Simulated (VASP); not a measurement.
Set up this calculation in VASP 6.6.1, as the native input.

- Task: single point
- Functional: PBE
- Potentials or basis: VASP PAW PBE potentials, release 64 (Si, B, N)
- Cutoff: 600 eV
- k mesh: 7 × 7 × 4
- Occupations: gaussian, width 0.2 eV
- Spin: no spin polarisation
- Dipole correction: no
- Further INCAR settings: ALGO = Normal; EDIFF = 1e-06; NBANDS = 16

The structure of SiBN2 lies in POSCAR:

```
SiBN2
1.0
    2.5126652106      0.0000000000      0.0000000000
    0.0000000000      2.5126652106      0.0000000000
    0.0000000000      0.0000000000      4.8054859587
Si B N
1 1 2
Direct
    0.5000000000      0.5000000000      0.5000000000
    0.5000000000      0.5000000000      0.0000000000
    0.0000000000      0.0000000000      0.7464538919
    0.0000000000      0.0000000000      0.2535461081
```

The cell was generated, and may not be a known phase.

The input as run:

INCAR

```
PREC     = Accurate       # precision mode
ENCUT    = 600            # plane-wave cutoff, eV
EDIFF    = 1E-6           # SCF threshold, eV
ISMEAR   = 0              # smearing method
SIGMA    = 0.2            # smearing width, eV
LREAL    = False          # projectors in reciprocal space
LASPH    = True           # aspherical terms in the spheres
NELM     = 120            # most SCF steps
ALGO     = Normal         # electronic algorithm
ISIF     = 2              # what is computed and relaxed
LWAVE    = False          # write WAVECAR
LCHARG   = False          # write CHGCAR
GGA      = PE             # functional
NBANDS   = 16             # bands
GGA_COMPAT= False
```

KPOINTS

```
regular mesh
0
Gamma
  7 7 4
```

Potentials or basis: VASP PAW PBE potentials, release 64 (Si, B, N).

The run is started by

```sh
$ cat potpaw_PBE.64/Si/POTCAR potpaw_PBE.64/B/POTCAR potpaw_PBE.64/N/POTCAR > POTCAR
$ mpirun -np 1 vasp_std > vasp.out
```

It gave:

- Pressure: -0.3 GPa
- Largest force: 0.019 eV/Å
- Band gap on the k mesh: zero (an odd number of electrons rules out a gap without spin polarisation)

It took 15 s on 1 thread of Intel Xeon 8259CL (shared host), peak memory 0.15 GiB.
